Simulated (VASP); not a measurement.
A run of VASP 6.6.1 is set up as follows.

The input INCAR:

```
  PREC = Accurate
  ENCUT = 520
  EDIFF = 1E-6
  ISMEAR = -1
  SIGMA = 0.01
  LREAL = False
  LASPH = True
  NELM = 120
  ALGO = Normal
  ISIF = 2
  LWAVE = False
  LCHARG = True
  GGA = PE
  LELF = True
  LVHAR = True
  NBANDS = 104
  NELECT = 172.0
  GGA_COMPAT = False
```

KPOINTS

```
Automatic mesh
0
Gamma
  1 1 1
  0.25 0.25 0.25
```

Contents of POSCAR:

```
Hf7GaO15
1.0
   -0.8929106200      5.2124939800      5.2775973300
    4.2687115500      0.0000000000      5.2725637200
    5.1616221700      5.2124939800     -0.0050336100
Hf Ga O
7 1 15
Direct
    0.4480642894      0.2676811870      0.0053664501
    0.9496920724      0.7823283892      0.5144673164
    0.0072118212      0.7801181212      0.9543035339
    0.5153508864      0.2736329206      0.4472877314
    0.0828860348      0.2151313212      0.4809102998
    0.5519302065      0.7401904592      0.9835376580
    0.9860034191      0.2259598550      0.0525955741
    0.4416500319      0.7183062413      0.5533715489
    0.1346622975      0.8433196236      0.6086751557
    0.6245576142      0.3465633382      0.1142085148
    0.1108387896      0.4181030996      0.1409990073
    0.6330914148      0.8979954481      0.6281338308
    0.3628749818      0.6695642818      0.8781720150
    0.8724130173      0.1638870935      0.3915189940
    0.3962302531      0.0671464499      0.3811701651
    0.8953064712      0.5808418727      0.8659444838
    0.2997740758      0.0425168556      0.0303345069
    0.0109281453      0.1433035160      0.8006718328
    0.5434178399      0.6201831445      0.3066761875
    0.1811119316      0.4615484166      0.4752619679
    0.6948404668      0.9657727579      0.9616552592
    0.4850290487      0.3772600597      0.6881176300
    0.9558407417      0.8738996247      0.2052209350
```

Potentials or basis: VASP PAW PBE potentials, release 64 (Hf_pv, Ga_d, O).

The run is started by

```bash
$ cat potpaw_PBE.64/Hf_pv/POTCAR potpaw_PBE.64/Ga_d/POTCAR potpaw_PBE.64/O/POTCAR > POTCAR
$ mpirun -np 1 vasp_std > vasp.out
```

Problem. Predict the largest force.

Solution. 0.258 eV/Å.

Forces in eV/Å, atoms in the order of the input:
```
Hf  -0.083 -0.061  0.116
Hf  -0.042  0.014  0.109
Hf   0.120  0.035  0.107
Hf  -0.023  0.045  0.184
Hf  -0.062  0.151 -0.022
Hf   0.016  0.158  0.024
Hf  -0.047 -0.080 -0.075
Ga  -0.014  0.040  0.058
O    0.162 -0.163 -0.118
O    0.055 -0.009 -0.090
O   -0.054  0.006  0.005
O   -0.005  0.005  0.098
O    0.069  0.092 -0.022
O   -0.027  0.012 -0.005
O    0.163 -0.132  0.080
O    0.060 -0.012  0.065
O    0.024  0.048  0.047
O   -0.102  0.039  0.007
O   -0.053 -0.153 -0.099
O   -0.031 -0.071 -0.112
O   -0.038 -0.093 -0.113
O   -0.075  0.065 -0.226
O   -0.014  0.062 -0.018
```

Caveat: the k points lie up to 0.55 Å⁻¹ apart; the cell carries a net charge on a neutralising background, which shifts energy and pressure.

Cost: the PBE single point behind this (23 atoms in its input) took 3.1 min on one MPI rank of Intel Xeon (Emerald Rapids). The host was shared, so the time is rough.
